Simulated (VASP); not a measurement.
# SnTe3 (Pm-3m) in VASP: further runs, part 2 of 2

VASP 6.6.1. The steps go on from the part before.

**5. Relaxation of cell and atoms, PBE, target pressure 40 GPa, at which the enthalpy is minimised**

This run uses another cell than the first one, of 37.43 Å³/atom.

The input, INCAR:

```
SYSTEM = SnTe3
PREC = Accurate ; ENCUT = 500
EDIFF = 1E-7 ; ISMEAR = 1
SIGMA = 0.02 ; LREAL = .FALSE.
LASPH = .TRUE. ; NELM = 120
ALGO = Normal ; ISIF = 3
LWAVE = .FALSE. ; LCHARG = .FALSE.
GGA = PE ; IBRION = 2
NSW = 80 ; EDIFFG = -0.02
PSTRESS = 400.0 ; GGA_COMPAT = .FALSE.
NELMIN = 4
```

The input, KPOINTS:

```
regular mesh
0
G
  3 3 3
  0 0 0
```

The input, POSCAR:

```
SnTe3
1.0
    5.3100000000      0.0000000000      0.0000000000
    0.0000000000      5.3100000000      0.0000000000
    0.0000000000      0.0000000000      5.3100000000
Sn Te
1 3
Direct
    0.0000000000      0.0000000000      0.0000000000
    0.5000000000      0.0000000000      0.0000000000
    0.0000000000      0.0000000000      0.5000000000
    0.0000000000      0.5000000000      0.0000000000
```

Potentials or basis: VASP PAW PBE potentials, release 64 (Sn_d, Te).

Run with:

```console
> cat potpaw_PBE.64/Sn_d/POTCAR potpaw_PBE.64/Te/POTCAR > POTCAR
> mpirun -np 1 vasp_std > vasp.out
```

OUTCAR:

```text
SYSTEM = SnTe3
   PREC = Accurate
   ENCUT = 500
   EDIFF = 1E-7
   ISMEAR = 1
   LREAL = .FALSE.
   LASPH = .TRUE.
   NELM = 120
   ISIF = 3
   GGA = PE
   IBRION = 2
   NSW = 80
   EDIFFG = -0.02
   PSTRESS = 400.0
   NELMIN = 4

 ion  position               nearest neighbor table
   1  0.000  0.000  0.000-   2 2.65   3 2.65   4 2.65   3 2.65   4 2.65   2 2.65
   2  0.500  0.000  0.000-   1 2.65   1 2.65
   3  0.000  0.000  0.500-   1 2.65   1 2.65
   4  0.000  0.500  0.000-   1 2.65   1 2.65

  LATTYP: Found a simple cubic cell.
 ALAT       =     5.3100000000

  Lattice vectors:

 A1 = (   5.3100000000,   0.0000000000,   0.0000000000)
 A2 = (   0.0000000000,   5.3100000000,   0.0000000000)
 A3 = (   0.0000000000,   0.0000000000,   5.3100000000)

Analysis of symmetry for initial positions (statically):
=====================================================================
 Subroutine PRICEL returns:
 Original cell was already a primitive cell.

 Routine SETGRP: Setting up the symmetry group for a
 simple cubic supercell.

 Subroutine GETGRP returns: Found 48 space group operations
 (whereof 48 operations were pure point group operations)
 out of a pool of 48 trial point group operations.

The static configuration has the point symmetry O_h .
[... 123 lines left out ...]
   AEXX    =    0.0000 exact exchange contribution
   IVDW    =     0    specifies the selected vdW correction
   LEPSILON=     F    determine dielectric tensor
   LRPA    =     F    only Hartree local field effects (RPA)
 conjugate gradient relaxation of ions
 non-spin polarized calculation
 Methfessel and Paxton  Order N= 1 SIGMA  =   0.02
  energy-cutoff  :      500.00
  volume of cell :      149.72
 maximum number of plane-waves:      3812
 NGX is ok and might be reduce to    40

--------------------------------------- Ionic step        1  -------------------------------------------

 number of electron      32.0000014 magnetization

 Free energy of the ion-electron system (eV)
  ---------------------------------------------------
  ext. energy  EPLUGINS =         0.00000000
  ---------------------------------------------------
  free energy    TOTEN  =        -9.73072423 eV

  energy without entropy =       -9.73077372  energy(sigma->0) =       -9.73074073

 E-fermi :   4.7261     XC(G=0):  -8.2427

 val. band max:        4.2985880126   @ k =   0.3333   0.0000   0.0000
 cond. band min:       4.7351266849   @ k =   0.3333   0.3333   0.0000
 fundamental gap:      0.4365386722
 Fermi energy:         4.7260832179
[... 304 lines left out ...]
  energy  without entropy=       -7.2606947765  energy(sigma->0) =       -7.26132000

  enthalpy is  TOTEN    =        24.8605523591 eV   P V=       32.1221849773

[... ionic steps 4 to 14 ...]

--------------------------------------- Ionic step       15  -------------------------------------------

 number of electron      31.9999989 magnetization

------------------------ aborting loop because EDIFF is reached ----------------------------------------
[... 75 lines left out ...]
--------------------------------------- Ionic step       17  -------------------------------------------

 number of electron      31.9999989 magnetization

 Free energy of the ion-electron system (eV)
  ---------------------------------------------------
  ext. energy  EPLUGINS =         0.00000000
  ---------------------------------------------------
  free energy    TOTEN  =        -5.09371562 eV

  energy without entropy =       -5.09275435  energy(sigma->0) =       -5.09339520

 E-fermi :   7.7043     XC(G=0):  -9.2791

 val. band max:        7.0667496348   @ k =   0.3333   0.0000   0.0000
 cond. band min:       7.7150634105   @ k =   0.3333   0.3333   0.0000
 fundamental gap:      0.6483137758
 Fermi energy:         7.7042878142
[... 125 lines left out ...]
  energy  without entropy=       -5.0927543478  energy(sigma->0) =       -5.09339520

  enthalpy is  TOTEN    =        24.4232492638 eV   P V=       29.5169648836

 reached required accuracy - stopping structural energy minimisation
```

CONTCAR:

```text
SnTe3
   1.00000000000000
     4.9080325002015392   -0.0000000000000000   -0.0000000000000000
    -0.0000000000000000    4.9080325002015375   -0.0000000000000001
     0.0000000000000001   -0.0000000000000000    4.9080325002015401
  Sn              Te
     1     3
Direct
     0.0000000000000000    0.0000000000000000    0.0000000000000000
     0.5000000000000000    0.0000000000000000    0.0000000000000000
     1.0000000000000000    0.0000000000000000    0.5000000000000000
     1.0000000000000000    0.5000000000000000    0.0000000000000000

  0.00000000E+00  0.00000000E+00  0.00000000E+00
  0.00000000E+00  0.00000000E+00  0.00000000E+00
  0.00000000E+00  0.00000000E+00  0.00000000E+00
  0.00000000E+00  0.00000000E+00  0.00000000E+00
```

Run time: 6.2 min. Hardware: 1 thread of Intel Xeon 8259CL, shared host; peak memory 0.25 GiB.

What came out:

- Free energy: -5.0937 eV
- Relaxed volume: 29.56 Å³/atom
- Relaxed cell: a = 4.908 Å, b = 4.908 Å, c = 4.908 Å, α = 90.00°, β = 90.00°, γ = 90.00°
- Space group after relaxing (to 0.1 Å): Pm-3m (No. 221)
- Energy change on relaxing (the run minimises the enthalpy): +1159.3 meV/atom
- Ionic steps: 17
- Pressure after relaxing: 40.1 GPa
- Band gap on the k mesh: zero (bands 16 and 17 overlap by 1.36 eV)

Step by step:
| step | energy change (eV) | largest force (eV/Å) | pressure (GPa) | volume (Å³) |
| --- | --- | --- | --- | --- |
| 1 | 0.0000 | 0.0000 | 12.08 | 149.72 |
| 2 | 107.0266 | 0.0000 | 829.40 | 48.20 |
| 3 | 2.4691 | 0.0000 | 27.30 | 128.66 |
| 4 | 3.2801 | 0.0000 | 32.10 | 124.28 |
| 5 | 4.6898 | 0.0000 | 40.40 | 118.02 |
| 6 | 4.5438 | 0.0000 | 39.55 | 118.60 |
| 7 | 4.5477 | 0.0000 | 39.57 | 118.59 |
| 8 | 4.5594 | 0.0000 | 39.63 | 118.54 |
| 9 | 4.5595 | 0.0000 | 39.63 | 118.54 |
| 10 | 4.5598 | 0.0000 | 39.64 | 118.54 |
| 11 | 4.5604 | 0.0000 | 39.64 | 118.54 |
| 12 | 4.5616 | 0.0000 | 39.64 | 118.53 |
| 13 | 4.5640 | 0.0000 | 39.66 | 118.52 |
| 14 | 4.5689 | 0.0000 | 39.69 | 118.50 |
| 15 | 4.5786 | 0.0000 | 39.75 | 118.46 |
| 16 | 4.5980 | 0.0000 | 39.86 | 118.38 |
| 17 | 4.6370 | 0.0000 | 40.09 | 118.23 |

Final structure:
```cif
data_structure
_symmetry_space_group_name_H-M 'P 1'
_symmetry_Int_Tables_number 1
_cell_length_a 4.9080
_cell_length_b 4.9080
_cell_length_c 4.9080
_cell_angle_alpha 90.000
_cell_angle_beta 90.000
_cell_angle_gamma 90.000
_cell_volume 118.23
loop_
_atom_site_label
_atom_site_type_symbol
_atom_site_fract_x
_atom_site_fract_y
_atom_site_fract_z
_atom_site_occupancy
Sn1 Sn 0.00000 0.00000 0.00000 1
Te1 Te 0.50000 0.00000 0.00000 1
Te2 Te 0.00000 0.00000 0.50000 1
Te3 Te 0.00000 0.50000 0.00000 1
```

Caveat: the k points lie up to 0.43 Å⁻¹ apart in the final cell, too coarse for converged energies and pressures of a metal; the cell is relaxed towards a set pressure, so the run minimises the enthalpy, not the energy; the volume moved by over 15 % at a fixed basis, so the end points are rough; spin-orbit coupling is left out, which moves the levels of the heavy elements.

**6. Overview**

```tsv
task	cell	gap on the mesh (eV)	pressure (GPa)
single point	a = 5.809 Å, 4 atoms	none	0.0
relaxation of cell and atoms	relaxed from a = 5.310 Å, 4 atoms	none	0.0
relaxation of cell and atoms	relaxed to 20 GPa from a = 5.310 Å, 4 atoms	none	20.1
relaxation of cell and atoms	relaxed to 40 GPa from a = 5.310 Å, 4 atoms	none	40.1
```

Alike in all rows: level PBE; potentials or basis VASP PAW PBE potentials, release 64 (Sn_d, Te); no spin polarisation; k mesh 3 × 3 × 3; cutoff (eV) 500; smearing methfessel-paxton 0.02 eV.

Caveats: all runs use coarse meshes; spin-orbit coupling is left out, which moves the levels of the heavy elements; semilocal functionals underestimate gaps, and a narrow one can read as zero (at least some runs); the volume moved by over 15 % at a fixed basis, so the end points are rough (at least some runs); the cell is relaxed towards a set pressure, so the run minimises the enthalpy, not the energy (at least some runs).

Absolute energies hang on the potentials; compare differences alone.

The gap in the log of VASP goes by the Fermi energy; the results here count the filled bands.